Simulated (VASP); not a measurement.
# GaSb3 (Pm-3m) in VASP: further runs

GaSb3 is run at these levels: PBE; tasks: single point, relaxation of cell and atoms.

Program: VASP 6.6.1. These are calculated values, not measurements. Logs are shortened: lines on timing, memory, paths and dates and some standing lists are left out, and cuts for length are marked.

### 1 The cell of the first run

It takes space group Pm-3m (No. 221, cubic). Conventional cell: a = 4.732 Å, b = 4.732 Å, c = 4.732 Å, α = 90.00°, β = 90.00°, γ = 90.00°. Within 4.4 Å of Ga (site symmetry m-3m) lie 12 Sb at 3.35 Å. Sb (site symmetry 4/mmm) has 4 Ga at 3.35 Å and 8 Sb at 3.35 Å within 4.4 Å.

### 2 Single point, PBE

File INCAR:

```
PREC = Accurate
ENCUT = 500
EDIFF = 1E-6
ISMEAR = -1
SIGMA = 0.02
LREAL = False
LASPH = True
NELM = 120
ALGO = Normal
ISIF = 2
LWAVE = False
LCHARG = False
GGA = PE
NBANDS = 22
GGA_COMPAT = False
```

File KPOINTS:

```
regular mesh
0
Gamma
  5 5 5
```

File POSCAR:

```
GaSb3
1.0
    4.7315941278      0.0000000000      0.0000000000
    0.0000000000      4.7315941278      0.0000000000
    0.0000000000      0.0000000000      4.7315941278
Ga Sb
1 3
Direct
    0.0000000000      0.0000000000      0.0000000000
    0.0000000000      0.5000000000      0.5000000000
    0.5000000000      0.0000000000      0.5000000000
    0.5000000000      0.5000000000      0.0000000000
```

Potentials or basis: VASP PAW PBE potentials, release 64 (Ga_d, Sb).

Run with:

```sh
cat potpaw_PBE.64/Ga_d/POTCAR potpaw_PBE.64/Sb/POTCAR > POTCAR
mpirun -np 1 vasp_std > vasp.out
```

OUTCAR:

```text
PREC = Accurate
   ENCUT = 500
   EDIFF = 1E-6
   ISMEAR = -1
   LREAL = False
   LASPH = True
   NELM = 120
   ISIF = 2
   GGA = PE

 ion  position               nearest neighbor table
   1  0.000  0.000  0.000-   2 3.35   3 3.35   4 3.35   2 3.35   3 3.35   2 3.35   4 3.35   2 3.35
                             3 3.35   4 3.35   3 3.35   4 3.35
   2  0.000  0.500  0.500-   1 3.35   3 3.35   4 3.35   1 3.35   4 3.35   1 3.35   3 3.35   1 3.35
                             3 3.35   4 3.35   4 3.35   3 3.35
   3  0.500  0.000  0.500-   1 3.35   2 3.35   4 3.35   1 3.35   4 3.35   2 3.35   4 3.35   4 3.35
                             1 3.35   2 3.35   1 3.35   2 3.35
   4  0.500  0.500  0.000-   1 3.35   2 3.35   3 3.35   2 3.35   3 3.35   1 3.35   3 3.35   3 3.35
                             1 3.35   2 3.35   2 3.35   1 3.35

  LATTYP: Found a simple cubic cell.
 ALAT       =     4.7315941278

  Lattice vectors:

 A1 = (   4.7315941278,   0.0000000000,   0.0000000000)
 A2 = (   0.0000000000,   4.7315941278,   0.0000000000)
 A3 = (   0.0000000000,   0.0000000000,   4.7315941278)

Analysis of symmetry for initial positions (statically):
=====================================================================
 Subroutine PRICEL returns:
 Original cell was already a primitive cell.

 Routine SETGRP: Setting up the symmetry group for a
 simple cubic supercell.

 Subroutine GETGRP returns: Found 48 space group operations
 (whereof 48 operations were pure point group operations)
 out of a pool of 48 trial point group operations.

The static configuration has the point symmetry O_h .

Analysis of symmetry for dynamics (positions and initial velocities):
=====================================================================
 Subroutine PRICEL returns:
 Original cell was already a primitive cell.

 Routine SETGRP: Setting up the symmetry group for a
 simple cubic supercell.

 Subroutine GETGRP returns: Found 48 space group operations
 (whereof 48 operations were pure point group operations)
 out of a pool of 48 trial point group operations.

The dynamic configuration has the point symmetry O_h .

 Subroutine INISYM returns: Found 48 space group operations
 (whereof 48 operations are pure point group operations),
 and found     1 'primitive' translations

----------------------------------------------------------------------------------------

                                     Primitive cell

  volume of cell :     105.9308

  direct lattice vectors                    reciprocal lattice vectors
     4.731594128  0.000000000  0.000000000     0.211345262  0.000000000  0.000000000
     0.000000000  4.731594128  0.000000000     0.000000000  0.211345262  0.000000000
     0.000000000  0.000000000  4.731594128     0.000000000  0.000000000  0.211345262

  length of vectors
     4.731594128  4.731594128  4.731594128     0.211345262  0.211345262  0.211345262

  position of ions in fractional coordinates (direct lattice)
     0.000000000  0.000000000  0.000000000
     0.000000000  0.500000000  0.500000000
     0.500000000  0.000000000  0.500000000
     0.500000000  0.500000000  0.000000000

  ion indices of the primitive-cell ions
   primitive index   ion index
                 1           1
                 2           2
                 3           3
                 4           4

----------------------------------------------------------------------------------------

 KPOINTS: regular mesh

Automatic generation of k-mesh.
 Grid dimensions read from file:
 generate k-points for:    5    5    5

 Generating k-lattice:

  Cartesian coordinates                     Fractional coordinates (reciprocal lattice)
     0.042269052  0.000000000  0.000000000     0.200000000  0.000000000  0.000000000
     0.000000000  0.042269052  0.000000000     0.000000000  0.200000000  0.000000000
     0.000000000  0.000000000  0.042269052     0.000000000  0.000000000  0.200000000

  Length of vectors
     0.042269052  0.042269052  0.042269052

  Shift w.r.t. Gamma in fractional coordinates (k-lattice)
     0.000000000  0.000000000  0.000000000

 Subroutine IBZKPT returns following result:
 ===========================================

 Found     10 irreducible k-points:

 Following reciprocal coordinates:
            Coordinates               Weight
  0.000000  0.000000  0.000000      1.000000
  0.200000  0.000000  0.000000      6.000000
  0.400000  0.000000  0.000000      6.000000
  0.200000  0.200000  0.000000     12.000000
  0.400000  0.200000  0.000000     24.000000
  0.400000  0.400000  0.000000     12.000000
  0.200000  0.200000  0.200000      8.000000
  0.400000  0.200000  0.200000     24.000000
  0.400000  0.400000  0.200000     24.000000
  0.400000  0.400000  0.400000      8.000000
   k-points           NKPTS =     10   k-points in BZ     NKDIM =     10   number of bands    NBANDS=     22
   number of dos      NEDOS =    301   number of ions     NIONS =      4
   total plane-waves  NPLWV =  46656
   dimension x,y,z NGX =    36 NGY =   36 NGZ =   36
   dimension x,y,z NGXF=    72 NGYF=   72 NGZF=   72
   ions per type =               1   3
   NGX,Y,Z   is equivalent  to a cutoff of  12.65, 12.65, 12.65 a.u.
   NGXF,Y,Z  is equivalent  to a cutoff of  25.30, 25.30, 25.30 a.u.
 SYSTEM =  unknown system
   PREC   = accura    normal or accurate (medium, high low for compatibility)
   ISTART =      0    job   : 0-new  1-cont  2-samecut
   ICHARG =      2    charge: 1-file 2-atom 10-const
   ISPIN  =      1    spin polarized calculation?
   LNONCOLLINEAR =      F non collinear calculations
   LSORBIT =      F    spin-orbit coupling
   LASPH  =      T    aspherical Exc in radial PAW
   ENCUT  =  500.0 eV  36.75 Ry    6.06 a.u.   8.63  8.63  8.63*2*pi/ulx,y,z
   NELM   =    120;   NELMIN=  2; NELMDL= -5     # of ELM steps
   EDIFF  = 0.1E-05   stopping-criterion for ELM
   LREAL  =      F    real-space projection
   EDIFFG = 0.1E-04   stopping-criterion for IOM
   NSW    =      0    number of steps for IOM
   IBRION =     -1    ionic relax: 0-MD 1-quasi-New 2-CG
   NFREE  =      0    steps in history (QN), initial steepest desc. (CG)
   ISIF   =      2    stress and relaxation
   ISYM   =      2    0-nonsym 1-usesym 2-fastsym
   POTIM  = 0.5000    time-step for ionic-motion
   TEBEG  =    0.0;   TEEND  =   0.0 temperature during run
   PSTRESS=    0.0 pullay stress
   NELECT =      28.0000    total number of electrons
   NUPDOWN=      -1.0000    fix difference up-down
   EMIN   =  10.00;   EMAX   =-10.00  energy-range for DOS
   EFERMI =   0.00;   METHOD = LEGACY
   ISMEAR =    -1;   SIGMA  =   0.02  broadening in eV -4-tet -1-fermi 0-gaus
   EFERMI_NEDOS =   21; number of points for ismear=-14 and -15
   IALGO  =     38    algorithm
   IMIX   =      4    mixing-type and parameters
     AMIX     =   0.40;   BMIX     =  1.00
     AMIX_MAG =   1.60;   BMIX_MAG =  1.00
  volume/ion in A,a.u.               =      26.48       178.71
  Fermi-wavevector in a.u.,A,eV,Ry     =   1.050639  1.985419 15.018675  1.103841
  Thomas-Fermi vector in A             =   2.185650
   LORBIT       =      0    0 simple, 1 ext, 2 COOP (PROOUT), +10 PAW based schemes
   GGA     = PE    functional components
   LHFCALC =     F    Hartree Fock is set to
   AEXX    =    0.0000 exact exchange contribution
   IVDW    =     0    specifies the selected vdW correction
   LEPSILON=     F    determine dielectric tensor
   LRPA    =     F    only Hartree local field effects (RPA)
 non-spin polarized calculation
  energy-cutoff  :      500.00
  volume of cell :      105.93
 maximum number of plane-waves:      2721
 NGX is ok and might be reduce to    36

 number of electron      27.9999993 magnetization

 Free energy of the ion-electron system (eV)
  ---------------------------------------------------
  ext. energy  EPLUGINS =         0.00000000
  ---------------------------------------------------
  free energy    TOTEN  =       -14.49286482 eV

  energy without entropy =      -14.49039564  energy(sigma->0) =      -14.49163023

 E-fermi :   7.2570     XC(G=0): -10.0910

 val. band max:        7.2151634075   @ k =   0.2000   0.0000   0.0000
 cond. band min:       7.3519680239   @ k =   0.2000   0.2000   0.2000
 fundamental gap:      0.1368046164
 Fermi energy:         7.2570058297

 k-point     1 :       0.0000    0.0000    0.0000
  band No.  band energies     occupation
      1      -7.5728      2.00000
      2      -7.5728      2.00000
      3      -7.5682      2.00000
      4      -7.5682      2.00000
      5      -7.5682      2.00000
      6      -5.0498      2.00000
[... 14 lines left out ...]
     21      12.1796      0.00000
     22      12.4965      0.00000

 k-point     2 :       0.2000    0.0000    0.0000
  band No.  band energies     occupation
      1      -7.5722      2.00000
      2      -7.5710      2.00000
      3      -7.5695      2.00000
      4      -7.5695      2.00000
      5      -7.5681      2.00000
      6      -4.7995      2.00000
[... 14 lines left out ...]
     21      12.7123      0.00000
     22      12.8349      0.00000

 k-point     3 :       0.4000    0.0000    0.0000
  band No.  band energies     occupation
      1      -7.5717      2.00000
      2      -7.5717      2.00000
      3      -7.5712      2.00000
      4      -7.5681      2.00000
      5      -7.5680      2.00000
      6      -4.1047      2.00000
[... 14 lines left out ...]
     21      11.4128      0.00000
     22      13.3283      0.00000

 k-point     4 :       0.2000    0.2000    0.0000
  band No.  band energies     occupation
      1      -7.5717      2.00000
      2      -7.5708      2.00000
      3      -7.5695      2.00000
      4      -7.5695      2.00000
      5      -7.5694      2.00000
      6      -4.5499      2.00000
[... 14 lines left out ...]
     21      12.7286      0.00000
     22      13.6229      0.00000

 k-point     5 :       0.4000    0.2000    0.0000
  band No.  band energies     occupation
      1      -7.5746      2.00000
      2      -7.5716      2.00000
      3      -7.5699      2.00000
      4      -7.5693      2.00000
      5      -7.5666      2.00000
      6      -3.8567      2.00000
[... 14 lines left out ...]
     21      12.4754      0.00000
     22      14.6461      0.00000

 k-point     6 :       0.4000    0.4000    0.0000
  band No.  band energies     occupation
      1      -7.5791      2.00000
      2      -7.5714      2.00000
      3      -7.5714      2.00000
      4      -7.5686      2.00000
      5      -7.5636      2.00000
      6      -3.1599      2.00000
[... 14 lines left out ...]
     21      12.8420      0.00000
     22      14.1059      0.00000

 k-point     7 :       0.2000    0.2000    0.2000
  band No.  band energies     occupation
      1      -7.5718      2.00000
      2      -7.5713      2.00000
      3      -7.5713      2.00000
      4      -7.5689      2.00000
      5      -7.5689      2.00000
      6      -4.3020      2.00000
[... 14 lines left out ...]
     21      12.9459      0.00000
     22      12.9459      0.00000

 k-point     8 :       0.4000    0.2000    0.2000
  band No.  band energies     occupation
      1      -7.5747      2.00000
      2      -7.5740      2.00000
      3      -7.5711      2.00000
      4      -7.5681      2.00000
      5      -7.5657      2.00000
      6      -3.6139      2.00000
[... 14 lines left out ...]
     21      12.0445      0.00000
     22      13.9576      0.00000

 k-point     9 :       0.4000    0.4000    0.2000
  band No.  band energies     occupation
      1      -7.5787      2.00000
      2      -7.5740      2.00000
      3      -7.5738      2.00000
      4      -7.5664      2.00000
      5      -7.5633      2.00000
      6      -2.9375      2.00000
[... 14 lines left out ...]
     21      12.7866      0.00000
     22      14.3920      0.00000

 k-point    10 :       0.4000    0.4000    0.4000
  band No.  band energies     occupation
      1      -7.5782      2.00000
      2      -7.5777      2.00000
      3      -7.5777      2.00000
      4      -7.5629      2.00000
      5      -7.5629      2.00000
      6      -2.3469      2.00000
[... 14 lines left out ...]
     21      12.7646      0.00000
     22      15.0924      0.00000

------------------------ aborting loop because EDIFF is reached ----------------------------------------

  FORCE on cell =-STRESS in cart. coord.  units (eV):
  Direction    XX          YY          ZZ          XY          YZ          ZX
  --------------------------------------------------------------------------------------
  -------------------------------------------------------------------------------------
  Total       -0.0574256     -0.0574256     -0.0574256     -0.0000000     -0.0000000      0.0000000
  in kB       -0.8685475     -0.8685475     -0.8685475     -0.0000000     -0.0000000      0.0000000
  external PRESSURE =      -0.8685475 kB  Pullay stress =       0.0000000 kB

 VOLUME and BASIS-vectors are now :
 -----------------------------------------------------------------------------
  energy-cutoff  :      500.00
  volume of cell :      105.93
      direct lattice vectors                 reciprocal lattice vectors
     4.731594128  0.000000000  0.000000000     0.211345262  0.000000000  0.000000000
     0.000000000  4.731594128  0.000000000     0.000000000  0.211345262  0.000000000
     0.000000000  0.000000000  4.731594128     0.000000000  0.000000000  0.211345262

 POSITION                                       TOTAL-FORCE (eV/Angst)
 -----------------------------------------------------------------------------------
      0.00000      0.00000      0.00000         0.000000      0.000000      0.000000
      0.00000      2.36580      2.36580         0.000000      0.000000      0.000000
      2.36580      0.00000      2.36580         0.000000      0.000000      0.000000
      2.36580      2.36580      0.00000         0.000000      0.000000      0.000000
 -----------------------------------------------------------------------------------
    total drift:                                0.000000     -0.000000     -0.000000

  FREE ENERGIE OF THE ION-ELECTRON SYSTEM (eV)
  ---------------------------------------------------
  free  energy   TOTEN  =       -14.4928648229 eV

  energy  without entropy=      -14.4903956387  energy(sigma->0) =      -14.49163023
```

Wall time 20 s (1 thread of Intel Xeon (Emerald Rapids), shared host); peak memory 0.21 GiB.

What came out:

| Item | Value |
| --- | --- |
| Free energy | -14.4929 eV |
| Pressure | -0.1 GPa |
| Band gap on the k mesh | zero (bands 14 and 15 overlap by 3.43 eV) |

Caveat: spin-orbit coupling is left out, which moves the levels of the heavy elements.

### 3 Relaxation of cell and atoms, PBE

This run uses another cell than the first one, of 39.30 Å³/atom.

File INCAR:

```
  ALGO = Normal
  EDIFF = 1E-7
  EDIFFG = -0.02
  ENCUT = 500
  GGA = PE
  GGA_COMPAT = F
  IBRION = 2
  ISIF = 3
  ISMEAR = -1
  LASPH = T
  LCHARG = F
  LREAL = F
  LWAVE = F
  NELM = 120
  NELMIN = 4
  NSW = 50
  PREC = Accurate
  SIGMA = 0.02
```

File KPOINTS:

```
k-points
0
Gamma
  4 4 4
```

File POSCAR:

```
GaSb3
1.0
    5.3971558036      0.0000000000      0.0000000000
    0.0000000000      5.3971558036      0.0000000000
    0.0000000000      0.0000000000      5.3971558036
Ga Sb
1 3
Direct
    0.0000000000      0.0000000000      0.0000000000
    0.5000000000      0.0000000000      0.0000000000
    0.0000000000      0.0000000000      0.5000000000
    0.0000000000      0.5000000000      0.0000000000
```

Potentials or basis: VASP PAW PBE potentials, release 64 (Ga_d, Sb).

Run with:

```sh
cat potpaw_PBE.64/Ga_d/POTCAR potpaw_PBE.64/Sb/POTCAR > POTCAR
mpirun -np 1 vasp_std > vasp.out
```

OUTCAR:

```text
EDIFF = 1E-7
   EDIFFG = -0.02
   ENCUT = 500
   GGA = PE
   IBRION = 2
   ISIF = 3
   ISMEAR = -1
   LASPH = T
   LREAL = F
   NELM = 120
   NELMIN = 4
   NSW = 50
   PREC = Accurate

 ion  position               nearest neighbor table
   1  0.000  0.000  0.000-   2 2.70   3 2.70   4 2.70   3 2.70   4 2.70   2 2.70
   2  0.500  0.000  0.000-   1 2.70   1 2.70
   3  0.000  0.000  0.500-   1 2.70   1 2.70
   4  0.000  0.500  0.000-   1 2.70   1 2.70

  LATTYP: Found a simple cubic cell.
 ALAT       =     5.3971558036

  Lattice vectors:

[... 437 lines left out ...]
  --------------------------------------------------------------------------------------
  -------------------------------------------------------------------------------------
  Total       -0.0190921     -0.0190921     -0.0190921     -0.0000000     -0.0000000      0.0000000
  in kB       -0.1936881     -0.1936881     -0.1936881     -0.0000000     -0.0000000      0.0000000
  external PRESSURE =      -0.1936881 kB  Pullay stress =       0.0000000 kB

 VOLUME and BASIS-vectors are now :
 -----------------------------------------------------------------------------
  energy-cutoff  :      500.00
  volume of cell :      157.93
      direct lattice vectors                 reciprocal lattice vectors
     5.405311345  0.000000000  0.000000000     0.185003219  0.000000000  0.000000000
    -0.000000000  5.405311345 -0.000000000     0.000000000  0.185003219 -0.000000000
    -0.000000000  0.000000000  5.405311345     0.000000000  0.000000000  0.185003219

 POSITION                                       TOTAL-FORCE (eV/Angst)
 -----------------------------------------------------------------------------------
      0.00000      0.00000      0.00000         0.000000     -0.000000      0.000000
      2.70266      0.00000      0.00000        -0.000000      0.000000      0.000000
     -0.00000      0.00000      2.70266        -0.000000      0.000000      0.000000
     -0.00000      2.70266     -0.00000        -0.000000      0.000000      0.000000
 -----------------------------------------------------------------------------------
    total drift:                               -0.000000     -0.000000     -0.000000

  FREE ENERGIE OF THE ION-ELECTRON SYSTEM (eV)
  ---------------------------------------------------
  free  energy   TOTEN  =       -12.4145545086 eV

  energy  without entropy=      -12.4083087730  energy(sigma->0) =      -12.41143164

 reached required accuracy - stopping structural energy minimisation
```

OSZICAR:

```text
N       E                     dE             d eps       ncg     rms          rms(c)
DAV:   1     0.150780513045E+03    0.15078E+03   -0.11317E+04   368   0.140E+03
DAV:   2    -0.365108542881E+00   -0.15115E+03   -0.14824E+03   438   0.276E+02
DAV:   3    -0.121038821155E+02   -0.11739E+02   -0.11388E+02   450   0.806E+01
[... 18 lines left out ...]
DAV:   5    -0.124145541733E+02    0.35543E-05   -0.10358E-05   444   0.358E-02    0.398E-03
DAV:   6    -0.124145540825E+02    0.90757E-07   -0.25424E-06   376   0.270E-02    0.976E-04
DAV:   7    -0.124145543704E+02   -0.28786E-06   -0.34784E-07   310   0.466E-03    0.399E-04
DAV:   8    -0.124145544941E+02   -0.12374E-06   -0.10815E-07   246   0.414E-03    0.444E-04
DAV:   9    -0.124145545086E+02   -0.14529E-07   -0.13471E-08   188   0.101E-03
   2 F= -.12414555E+02 E0= -.12411432E+02  d E =-.231446E-03
```

It took 33 s on 1 thread of Intel Xeon (Emerald Rapids), shared host; peak memory 0.26 GiB.

What came out:

```yaml
Free_energy: -12.4146 eV
Relaxed_volume: 39.48 Å³/atom
Relaxed_cell: a = 5.405 Å, b = 5.405 Å, c = 5.405 Å, α = 90.00°, β = 90.00°, γ = 90.00°
Space_group_after_relaxing_to_0.1_Å: Pm-3m (No. 221)
Energy_gained_by_relaxing: 0.1 meV/atom
Ionic_steps: 2
Pressure_after_relaxing: 0.0 GPa
Band_gap_on_the_k_mesh: zero (bands 14 and 15 overlap by 1.69 eV)
```

The path:
| step | energy change (eV) | largest force (eV/Å) | pressure (GPa) | volume (Å³) |
| --- | --- | --- | --- | --- |
| 1 | 0.0000 | 0.0000 | 0.13 | 157.22 |
| 2 | -0.0002 | 0.0000 | -0.02 | 157.93 |

Final structure:
```
Ga Sb
1.0
     5.40531    0.00000    0.00000
     0.00000    5.40531    0.00000
     0.00000    0.00000    5.40531
Ga Sb
1 3
Direct
  0.00000 0.00000 0.00000
  0.50000 0.00000 0.00000
  0.00000 0.00000 0.50000
  0.00000 0.50000 0.00000
```

Caveat: spin-orbit coupling is left out, which moves the levels of the heavy elements.

[end of part 1 of 2]

The gap in the log of VASP goes by the Fermi energy; the results here count the filled bands.